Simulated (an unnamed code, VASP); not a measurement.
## CdSe: VASP beside the unnamed code

File INCAR:

```
SYSTEM = CdSe
PREC = Accurate ; ENCUT = 500
EDIFF = 1E-6 ; ISMEAR = -1
SIGMA = 0.02 ; LREAL = .FALSE.
LASPH = .TRUE. ; NELM = 120
ALGO = Normal ; ISIF = 2
LWAVE = .FALSE. ; LCHARG = .FALSE.
GGA = PE ; NBANDS = 16
GGA_COMPAT = .FALSE.
```

The input KPOINTS:

```
regular mesh
0
G
  8 8 8
  0 0 0
```

Contents of POSCAR:

```
CdSe
1.0
    0.0000000000      2.9487709945      2.9487709945
    2.9487709945      0.0000000000      2.9487709945
    2.9487709945      2.9487709945      0.0000000000
Cd Se
1 1
Direct
    0.0000000000      0.0000000000      0.0000000000
    0.7500000000      0.7500000000      0.7500000000
```

Input for the unnamed code:

```yaml
crystal:
  lattice:
    - [0.0, 2.9487709945, 2.9487709945]
    - [2.9487709945, 0.0, 2.9487709945]
    - [2.9487709945, 2.9487709945, 0.0]
  atoms:
    - { symbol: Cd, position: [0.0, 0.0, 0.0] }
    - { symbol: Se, position: [0.75, 0.75, 0.75] }
kpoints:
  mp_grid: { grid: [8, 8, 8] }
  band_path:
    path:
      - [0.0, 0.0, 0.0]
      - [-0.5, -0.5, 0.0]
      - [-0.375, -0.375, 0.25]
      - [-0.375, 0.0, 0.375]
      - [0.0, 0.0, 0.5]
      - [-0.5, -0.25, 0.25]
    npoints: 1
hamiltonian:
  xc: pbe
scf:
  occupations: { method: fermi_dirac, width: 0.02 }
  n_extra_bands: 4
output:
  forces: true
  stress: true
  eigenvalues: true
```

Change from the starting cell: hydrostatic strain -3.9%.

Alike in both runs: task single point; functional PBE; k mesh 8 × 8 × 8; occupations fermi-dirac, width 0.02 eV; no spin polarisation.

|  | VASP | unnamed code |
| --- | --- | --- |
| version | VASP 6.6.1 | unnamed code |
| potentials or method | VASP PAW PBE potentials, release 64 (Cd, Se) | plane waves, PAW |
| plane-wave cutoff (eV) | 500 | 420 |
| valence electrons in the cell | 18 | 36 |

The unnamed code gave:

```
gap on the k mesh at the Fermi level (eV) : 0.80
pressure (GPa)                            : 9.4
```

**Question.** Estimate VASP's values.

**Answer.** gap on the k mesh at the Fermi level (eV): 0.80; pressure (GPa): 9.9.

VASP's potentials hold 18 valence electrons a cell and the unnamed code's 36, so a difference there can come from the potentials and not from the codes.

Run times:

|  | VASP | unnamed code |
| --- | --- | --- |
| wall time | not given | 1.2 s |
| run on | 1 core | 4 threads |
| processor | AMD EPYC 9R45 (Zen 5) | Arm Neoverse V1 |
| launch command | `mpirun -np 1 vasp_std > vasp.out` | `dft run input.yaml --threads 4 --pin off --max-ram 4608MiB --backend cpu --events-out ev --progress --plain --runs-dir out` |

Each run was timed once on a shared host, so it is rough. A run may also have computed things that aren't shown. The unnamed code was a development build.
